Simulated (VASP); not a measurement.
Write the native input for VASP 6.6.1 that does the following.

| Property | Result |
| --- | --- |
| Task | single point |
| Functional | PBEsol |
| Potentials or basis | VASP PAW PBE potentials, release 64 (Nb_sv, As) |
| Cutoff | 500 eV |
| k mesh | 12 × 12 × 12 |
| Occupations | gaussian, width 0.1 eV |
| Spin | no spin polarisation |
| Dipole correction | no |
| Further INCAR settings | ALGO = Normal; EDIFF = 1e-06; NBANDS = 16 |

The structure of NbAs lies in POSCAR:

```
NbAs
1.0
    0.0000000000      3.0352834662      3.0352834662
    3.0352834662      0.0000000000      3.0352834662
    3.0352834662      3.0352834662      0.0000000000
Nb As
1 1
Direct
    0.0000000000      0.0000000000      0.0000000000
    0.2500000000      0.2500000000      0.2500000000
```

The input as run:

INCAR

```
PREC     = Accurate       # precision mode
ENCUT    = 500            # plane-wave cutoff, eV
EDIFF    = 1E-6           # SCF threshold, eV
ISMEAR   = 0              # smearing method
SIGMA    = 0.1            # smearing width, eV
LREAL    = False          # projectors in reciprocal space
LASPH    = True           # aspherical terms in the spheres
NELM     = 120            # most SCF steps
ALGO     = Normal         # electronic algorithm
ISIF     = 2              # what is computed and relaxed
LWAVE    = False          # write WAVECAR
LCHARG   = True           # write CHGCAR
GGA      = PS             # functional
LELF     = True           # ELF
LVHAR    = True         
NBANDS   = 16             # bands
GGA_COMPAT= False
```

KPOINTS

```
Automatic mesh
0
Gamma
  12 12 12
```

Potentials or basis: VASP PAW PBE potentials, release 64 (Nb_sv, As).

Run with:

```sh
$ cat potpaw_PBE.64/Nb_sv/POTCAR potpaw_PBE.64/As/POTCAR > POTCAR
$ mpirun -np 1 vasp_std > vasp.out
```

It gave:

```json
{"Pressure": "-11.8 GPa", "Band gap on the k mesh": "zero (bands 9 and 10 overlap by 0.36 eV)"}
```

Caveat: the cell stands under tension; the PAW data sets were made with another functional, which shifts forces and pressure a little.

Wall time 30 s on 1 thread of Intel(R) Xeon(R) Processor (Emerald Rapids) (shared host), peak memory 0.22 GiB.
